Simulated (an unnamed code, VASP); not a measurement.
**Cu in VASP and in the unnamed code**

```
CELL_PARAMETERS angstrom
-1.44229 1.44229 1.44229
1.44229 -1.44229 1.44229
1.44229 1.44229 -1.44229
ATOMIC_POSITIONS crystal
Cu 0.00000 0.00000 0.00000
```

Alike in both runs: task single point; functional PBE; k mesh 26 × 26 × 26; occupations gaussian, width 0.1 eV; no spin polarisation.

|  | VASP | unnamed code |
| --- | --- | --- |
| version | VASP 6.6.1 | unnamed code |
| potentials or method | VASP PAW PBE potentials, release 64 (Cu) | scalar-relativistic, plane waves, PAW |
| plane-wave cutoff (eV) | 520 | 420 |
| valence electrons in the cell | 11 | 19 |

```tsv
	VASP	unnamed code	unnamed code less VASP
gap on the k mesh at the Fermi level (eV)	none	none	-
pressure (GPa)	0.8	0.0	-0.82
```

A gap of «none» marks a metal or a gap that the smearing closes. VASP's potentials hold 11 valence electrons a cell and the unnamed code's 19, so a difference there can come from the potentials and not from the codes.

Time and hardware:

|  | VASP | unnamed code |
| --- | --- | --- |
| wall time | not given | 36 s |
| run on | 1 core | 1 thread |
| processor | Intel Xeon 6975P-C (Granite Rapids) | Arm Neoverse N1 |
| launch command | `mpirun -np 1 vasp_std > vasp.out` | `dft run input.yaml --threads 1 --pin off --max-ram 2560MiB --backend cpu --events-out ev --progress --plain --runs-dir out` |

Each time is that of a single run on a host shared with other jobs, which can slow it. A time includes anything else that the run computed. The unnamed code was a development build. These times show the scale of the cost.
